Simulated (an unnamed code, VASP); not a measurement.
# MgSe in VASP and in the unnamed code

```
CELL_PARAMETERS angstrom
0.00000 2.93574 2.93574
2.93574 0.00000 2.93574
2.93574 2.93574 0.00000
ATOMIC_POSITIONS crystal
Mg 0.00000 0.00000 0.00000
Se 0.25000 0.25000 0.25000
```

Alike in both runs: task single point; functional LDA; k mesh 8 × 8 × 8; occupations gaussian, width 0.02 eV; no spin polarisation.

```csv
,VASP,unnamed code
version,VASP 6.6.1,unnamed code
potentials or method,"VASP PAW LDA potentials, release 64 (Mg, Se), cutoff 600 eV","scalar-relativistic, plane waves, PAW"
valence electrons in the cell,8,26
```

```tsv
	VASP	unnamed code	unnamed code less VASP
gap on the k mesh at the Fermi level (eV)	2.57	2.55	-0.019
least direct gap on the mesh (eV)	2.57	2.55	-0.019
pressure (GPa)	-0.2	0.0	+0.16
```

LDA's correlation is that of Perdew and Zunger in VASP and of Perdew and Wang (1992) in the unnamed code. VASP's potentials hold 8 valence electrons a cell and the unnamed code's 26, so a difference there can come from the potentials and not from the codes.

Cost of the runs:

|  | VASP | unnamed code |
| --- | --- | --- |
| wall time | not given | 1.2 s |
| run on | 1 core | 2 threads |
| processor | Intel Xeon Platinum 8488C (Sapphire Rapids) | Intel Xeon 6975P-C (Granite Rapids) |
| launch command | `mpirun -np 1 vasp_std > vasp.out` | `dft run input.yaml --threads 2 --pin off --max-ram 5120MiB --backend cpu --events-out ev --progress --plain --runs-dir out` |

Each time is that of a single run on a shared host, so it is rough. A run may also have computed things that aren't shown. The unnamed code was a development build.
